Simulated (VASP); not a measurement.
# F (Fm-3m) in VASP: single point with LDA

Aim: the single point of F with LDA.

Everything below comes from runs of VASP 6.6.1. Logs are shortened: lines on timing, memory, paths and dates and some standing lists are left out, and cuts for length are marked.

**1. The cell of the first run**

Symmetry: Fm-3m, No. 225, cubic system. The conventional cell has a = 2.859 Å, b = 2.859 Å, c = 2.859 Å, α = 90.00°, β = 90.00°, γ = 90.00°. Within 2.7 Å of F (site symmetry m-3m) lie 12 F at 2.02 Å.

**2. Single point, LDA (5.84 Å³/atom)**

The input, INCAR:

```
PREC = Accurate ; ENCUT = 600
EDIFF = 1E-6 ; ISMEAR = -1
SIGMA = 0.1 ; LREAL = F
LASPH = T ; NELM = 120
ALGO = Normal ; ISIF = 2
LWAVE = F ; LCHARG = F
NBANDS = 10 ; GGA_COMPAT = F
```

The input, KPOINTS:

```
Automatic mesh
0
Gamma
  20 20 20
```

The input, POSCAR:

```
F
1.0
    0.0000000000      1.4296543561      1.4296543561
    1.4296543561      0.0000000000      1.4296543561
    1.4296543561      1.4296543561      0.0000000000
F
1
Direct
    0.0000000000      0.0000000000      0.0000000000
```

Potentials or basis: VASP PAW LDA potentials, release 64 (F).

Launch:

```bash
> cat potpaw_LDA.64/F/POTCAR > POTCAR
> mpirun -np 1 vasp_std > vasp.out
```

OUTCAR:

```text
PREC = Accurate
   ENCUT = 600
   EDIFF = 1E-6
   ISMEAR = -1
   LREAL = F
   LASPH = T
   NELM = 120
   ISIF = 2

 ion  position               nearest neighbor table
   1  0.000  0.000  0.000-

  LATTYP: Found a face centered cubic cell.
 ALAT       =     2.8593087122

  Lattice vectors:

 A1 = (   0.0000000000,   1.4296543561,   1.4296543561)
 A2 = (   1.4296543561,   0.0000000000,   1.4296543561)
 A3 = (   1.4296543561,   1.4296543561,   0.0000000000)

Analysis of symmetry for initial positions (statically):
=====================================================================
 Subroutine PRICEL returns:
 Original cell was already a primitive cell.

 Routine SETGRP: Setting up the symmetry group for a
 face centered cubic supercell.

 Subroutine GETGRP returns: Found 48 space group operations
 (whereof 48 operations were pure point group operations)
 out of a pool of 48 trial point group operations.

The static configuration has the point symmetry O_h .

Analysis of symmetry for dynamics (positions and initial velocities):
=====================================================================
 Subroutine PRICEL returns:
 Original cell was already a primitive cell.

 Routine SETGRP: Setting up the symmetry group for a
 face centered cubic supercell.

 Subroutine GETGRP returns: Found 48 space group operations
 (whereof 48 operations were pure point group operations)
 out of a pool of 48 trial point group operations.

The dynamic configuration has the point symmetry O_h .

 Subroutine INISYM returns: Found 48 space group operations
 (whereof 48 operations are pure point group operations),
 and found     1 'primitive' translations

----------------------------------------------------------------------------------------

                                     Primitive cell

  volume of cell :       5.8442

  direct lattice vectors                    reciprocal lattice vectors
     0.000000000  1.429654356  1.429654356    -0.349734884  0.349734884  0.349734884
     1.429654356  0.000000000  1.429654356     0.349734884 -0.349734884  0.349734884
     1.429654356  1.429654356  0.000000000     0.349734884  0.349734884 -0.349734884

  length of vectors
     2.021836580  2.021836580  2.021836580     0.605758588  0.605758588  0.605758588

  position of ions in fractional coordinates (direct lattice)
     0.000000000  0.000000000  0.000000000

  ion indices of the primitive-cell ions
   primitive index   ion index
                 1           1

----------------------------------------------------------------------------------------

 KPOINTS: Automatic mesh

Automatic generation of k-mesh.
 Grid dimensions read from file:
 generate k-points for:   20   20   20

 Generating k-lattice:

  Cartesian coordinates                     Fractional coordinates (reciprocal lattice)
    -0.017486744  0.017486744  0.017486744     0.050000000  0.000000000  0.000000000
     0.017486744 -0.017486744  0.017486744     0.000000000  0.050000000  0.000000000
     0.017486744  0.017486744 -0.017486744     0.000000000  0.000000000  0.050000000

  Length of vectors
     0.030287929  0.030287929  0.030287929

  Shift w.r.t. Gamma in fractional coordinates (k-lattice)
     0.000000000  0.000000000  0.000000000

 Subroutine IBZKPT returns following result:
 ===========================================

 Found    256 irreducible k-points:

 Following reciprocal coordinates:
            Coordinates               Weight
  0.000000  0.000000  0.000000      1.000000
  0.050000  0.000000  0.000000      8.000000
  0.100000  0.000000  0.000000      8.000000
  0.150000  0.000000  0.000000      8.000000
  0.200000  0.000000  0.000000      8.000000
  0.250000  0.000000  0.000000      8.000000
[... 16 lines left out ...]
 -0.400000  0.050000  0.000000     24.000000
 -0.350000  0.050000  0.000000     24.000000
 [... further k-points ...]
   k-points           NKPTS =    256   k-points in BZ     NKDIM =    256   number of bands    NBANDS=     10
   number of dos      NEDOS =    301   number of ions     NIONS =      1
   total plane-waves  NPLWV =   4096
   dimension x,y,z NGX =    16 NGY =   16 NGZ =   16
   dimension x,y,z NGXF=    32 NGYF=   32 NGZF=   32
   ions per type =               1
   NGX,Y,Z   is equivalent  to a cutoff of  13.16, 13.16, 13.16 a.u.
   NGXF,Y,Z  is equivalent  to a cutoff of  26.31, 26.31, 26.31 a.u.
 SYSTEM =  unknown system
   PREC   = accura    normal or accurate (medium, high low for compatibility)
   ISTART =      0    job   : 0-new  1-cont  2-samecut
   ICHARG =      2    charge: 1-file 2-atom 10-const
   ISPIN  =      1    spin polarized calculation?
   LNONCOLLINEAR =      F non collinear calculations
   LSORBIT =      F    spin-orbit coupling
   LASPH  =      T    aspherical Exc in radial PAW
   ENCUT  =  600.0 eV  44.10 Ry    6.64 a.u.   4.04  4.04  4.04*2*pi/ulx,y,z
   NELM   =    120;   NELMIN=  2; NELMDL= -5     # of ELM steps
   EDIFF  = 0.1E-05   stopping-criterion for ELM
   LREAL  =      F    real-space projection
   EDIFFG = 0.1E-04   stopping-criterion for IOM
   NSW    =      0    number of steps for IOM
   IBRION =     -1    ionic relax: 0-MD 1-quasi-New 2-CG
   NFREE  =      0    steps in history (QN), initial steepest desc. (CG)
   ISIF   =      2    stress and relaxation
   ISYM   =      2    0-nonsym 1-usesym 2-fastsym
   POTIM  = 0.5000    time-step for ionic-motion
   TEBEG  =    0.0;   TEEND  =   0.0 temperature during run
   PSTRESS=    0.0 pullay stress
   NELECT =       7.0000    total number of electrons
   NUPDOWN=      -1.0000    fix difference up-down
   EMIN   =  10.00;   EMAX   =-10.00  energy-range for DOS
   EFERMI =   0.00;   METHOD = LEGACY
   ISMEAR =    -1;   SIGMA  =   0.10  broadening in eV -4-tet -1-fermi 0-gaus
   EFERMI_NEDOS =   21; number of points for ismear=-14 and -15
   IALGO  =     38    algorithm
   IMIX   =      4    mixing-type and parameters
     AMIX     =   0.40;   BMIX     =  1.00
     AMIX_MAG =   1.60;   BMIX_MAG =  1.00
  volume/ion in A,a.u.               =       5.84        39.44
  Fermi-wavevector in a.u.,A,eV,Ry     =   1.738600  3.285479 41.126760  3.022732
  Thomas-Fermi vector in A             =   2.811602
   LORBIT       =      0    0 simple, 1 ext, 2 COOP (PROOUT), +10 PAW based schemes
   GGA     = CA    functional components
   LHFCALC =     F    Hartree Fock is set to
   AEXX    =    0.0000 exact exchange contribution
   IVDW    =     0    specifies the selected vdW correction
   LEPSILON=     F    determine dielectric tensor
   LRPA    =     F    only Hartree local field effects (RPA)
 non-spin polarized calculation
  energy-cutoff  :      600.00
  volume of cell :        5.84
 maximum number of plane-waves:       204
   NGX =  9   NGY =  9   NGZ =  9

 number of electron       6.9999994 magnetization

 Free energy of the ion-electron system (eV)
  ---------------------------------------------------
  ext. energy  EPLUGINS =         0.00000000
  ---------------------------------------------------
  free energy    TOTEN  =        -0.79363306 eV

  energy without entropy =       -0.75557958  energy(sigma->0) =       -0.77460632

 E-fermi :   2.8797     XC(G=0): -14.3686

 val. band max:        2.8788499196   @ k =   0.1500   0.1000   0.0500
 cond. band min:       2.8802301023   @ k =  -0.4500   0.1500   0.0500
 fundamental gap:      0.0013801826
 Fermi energy:         2.8796533697

 k-point     1 :       0.0000    0.0000    0.0000
  band No.  band energies     occupation
      1     -23.7743      2.00000
      2       4.1462      0.00001
      3       4.1462      0.00001
      4       4.1462      0.00001
      5      23.7170      0.00000
      6      44.9414      0.00000
      7      44.9414      0.00000
      8      44.9414      0.00000
      9      50.2659      0.00000
     10      59.9317      0.00000

 k-point     2 :       0.0500    0.0000    0.0000
  band No.  band energies     occupation
      1     -23.6868      2.00000
      2       3.9039      0.00007
      3       4.1216      0.00001
      4       4.1216      0.00001
      5      23.8807      0.00000
      6      43.5212      0.00000
      7      45.0425      0.00000
      8      45.0425      0.00000
      9      51.8092      0.00000
     10      57.5497      0.00000

 k-point     3 :       0.1000    0.0000    0.0000
  band No.  band energies     occupation
      1     -23.4270      2.00000
      2       3.2083      0.07204
      3       4.0508      0.00002
      4       4.0508      0.00002
      5      24.3395      0.00000
      6      41.1117      0.00000
      7      45.2843      0.00000
      8      45.2843      0.00000
      9      53.9016      0.00000
     10      55.4410      0.00000

 k-point     4 :       0.1500    0.0000    0.0000
  band No.  band energies     occupation
      1     -23.0026      2.00000
      2       2.1403      1.99877
      3       3.9423      0.00005
      4       3.9423      0.00005
      5      25.0119      0.00000
      6      38.7945      0.00000
      7      45.4640      0.00000
      8      45.4640      0.00000
      9      53.5216      0.00000
     10      54.0611      0.00000

 k-point     5 :       0.2000    0.0000    0.0000
  band No.  band energies     occupation
      1     -22.4283      2.00000
      2       0.8049      2.00000
      3       3.8084      0.00019
      4       3.8084      0.00019
      5      25.7936      0.00000
      6      36.7739      0.00000
      7      45.2879      0.00000
      8      45.2879      0.00000
      9      52.1157      0.00000
     10      53.7100      0.00000

 k-point     6 :       0.2500    0.0000    0.0000
  band No.  band energies     occupation
      1     -21.7277      2.00000
      2      -0.6869      2.00000
      3       3.6637      0.00079
      4       3.6637      0.00079
      5      26.5797      0.00000
      6      35.1036      0.00000
      7      44.6715      0.00000
      8      44.6715      0.00000
      9      50.8283      0.00000
     10      54.4595      0.00000
[... 183 lines left out ...]
 k-point    21 :       0.5000    0.0500    0.0000
  band No.  band energies     occupation
      1     -18.6009      2.00000
      2      -5.9684      2.00000
      3       3.0427      0.32748
      4       3.1612      0.11303
      5      28.5739      0.00000
      6      31.6236      0.00000
      7      40.9065      0.00000
      8      42.0857      0.00000
      9      49.9590      0.00000
     10      62.9036      0.00000

 k-point    22 :      -0.4500    0.0500    0.0000
  band No.  band energies     occupation
      1     -18.6693      2.00000
      2      -5.8654      2.00000
      3       3.0027      0.45208
      4       3.2147      0.06775
      5      28.5569      0.00000
      6      31.6684      0.00000
      7      40.9506      0.00000
      8      42.1052      0.00000
      9      49.9969      0.00000
     10      62.6074      0.00000

 k-point    23 :      -0.4000    0.0500    0.0000
  band No.  band energies     occupation
      1     -19.1115      2.00000
      2      -5.1863      2.00000
      3       3.0101      0.42668
      4       3.3072      0.02744
      5      28.3991      0.00000
      6      31.9682      0.00000
      7      41.1914      0.00000
      8      42.3970      0.00000
      9      50.1852      0.00000
     10      60.0068      0.00000

 k-point    24 :      -0.3500    0.0500    0.0000
  band No.  band energies     occupation
      1     -19.8027      2.00000
      2      -4.0708      2.00000
      3       3.0652      0.27052
      4       3.4310      0.00803
      5      28.0776      0.00000
      6      32.5428      0.00000
      7      41.6304      0.00000
      8      42.9569      0.00000
      9      50.5632      0.00000
     10      57.3559      0.00000

 [... further k-points ...]

------------------------ aborting loop because EDIFF is reached ----------------------------------------

  FORCE on cell =-STRESS in cart. coord.  units (eV):
  Direction    XX          YY          ZZ          XY          YZ          ZX
  --------------------------------------------------------------------------------------
  -------------------------------------------------------------------------------------
  Total        3.3711510      3.3711510      3.3711510      0.0000000      0.0000000     -0.0000000
  in kB      924.1992982    924.1992982    924.1992982      0.0000000      0.0000000     -0.0000000
  external PRESSURE =     924.1992982 kB  Pullay stress =       0.0000000 kB

 VOLUME and BASIS-vectors are now :
 -----------------------------------------------------------------------------
  energy-cutoff  :      600.00
  volume of cell :        5.84
      direct lattice vectors                 reciprocal lattice vectors
     0.000000000  1.429654356  1.429654356    -0.349734884  0.349734884  0.349734884
     1.429654356  0.000000000  1.429654356     0.349734884 -0.349734884  0.349734884
     1.429654356  1.429654356  0.000000000     0.349734884  0.349734884 -0.349734884

 POSITION                                       TOTAL-FORCE (eV/Angst)
 -----------------------------------------------------------------------------------
      0.00000      0.00000      0.00000         0.000000      0.000000     -0.000000
 -----------------------------------------------------------------------------------
    total drift:                                0.000000     -0.000000     -0.000000

  FREE ENERGIE OF THE ION-ELECTRON SYSTEM (eV)
  ---------------------------------------------------
  free  energy   TOTEN  =        -0.7936330556 eV

  energy  without entropy=       -0.7555795827  energy(sigma->0) =       -0.77460632
```

Wall time 5.5 s (1 thread of Intel Xeon 8481C, shared host); peak memory 0.12 GiB.

What came out:

- Free energy: -0.7936 eV
- Pressure: 92.4 GPa
- Band gap on the k mesh: zero (an odd number of electrons rules out a gap without spin polarisation)

Levels at points of the mesh, in eV from the Fermi level:
```csv
k point,band 1,band 2,band 3,band 4,band 5,band 6,band 7,band 8
"(0.00, 0.00, 0.00)",-26.65,1.27,1.27,1.27,20.84,42.06,42.06,42.06
"(0.50, 0.00, 0.00)",-21.51,-8.96,0.34,0.34,25.52,28.91,39.01,39.01
"(0.50, 0.50, 0.00)",-19.82,-7.66,-1.78,-1.78,20.02,26.24,34.42,47.43
```

Caveat: the cell stands under pressure; an odd number of electrons without spin polarisation forces a metal; a magnetic or distorted state may lie lower.
